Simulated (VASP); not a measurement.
A run of VASP 6.6.1 is set up as follows.

INCAR

```
PREC     = Accurate       # precision mode
ENCUT    = 500            # plane-wave cutoff, eV
EDIFF    = 1E-6           # SCF threshold, eV
ISMEAR   = -1             # smearing method
SIGMA    = 0.05           # smearing width, eV
LREAL    = F              # projectors in reciprocal space
LASPH    = T              # aspherical terms in the spheres
NELM     = 120            # most SCF steps
ALGO     = Normal         # electronic algorithm
ISIF     = 2              # what is computed and relaxed
LWAVE    = F              # write WAVECAR
LCHARG   = F              # write CHGCAR
GGA      = PS             # functional
NBANDS   = 12             # bands
GGA_COMPAT= F
```

File KPOINTS:

```
Automatic mesh
0
Gamma
  17 17 17
```

POSCAR

```
Ag
1.0
    0.0000000000      1.9691535165      1.9691535165
    1.9691535165      0.0000000000      1.9691535165
    1.9691535165      1.9691535165      0.0000000000
Ag
1
Direct
    0.0000000000      0.0000000000      0.0000000000
```

Potentials or basis: VASP PAW PBE potentials, release 64 (Ag).

Launch:

```sh
$ cat potpaw_PBE.64/Ag/POTCAR > POTCAR
$ mpirun -np 1 vasp_std > vasp.out
```

Q: Estimate the pressure.

A: 12.7 GPa.

Q: Predict the band gap on the k mesh.

A: Zero (an odd number of electrons rules out a gap without spin polarisation).

Caveat: the cell stands under pressure; the PAW data sets were made with another functional, which shifts forces and pressure a little.

The PBEsol single point behind this took 18 s of wall time on one MPI rank of Intel Xeon 8481C. The host was shared, so the time is rough.
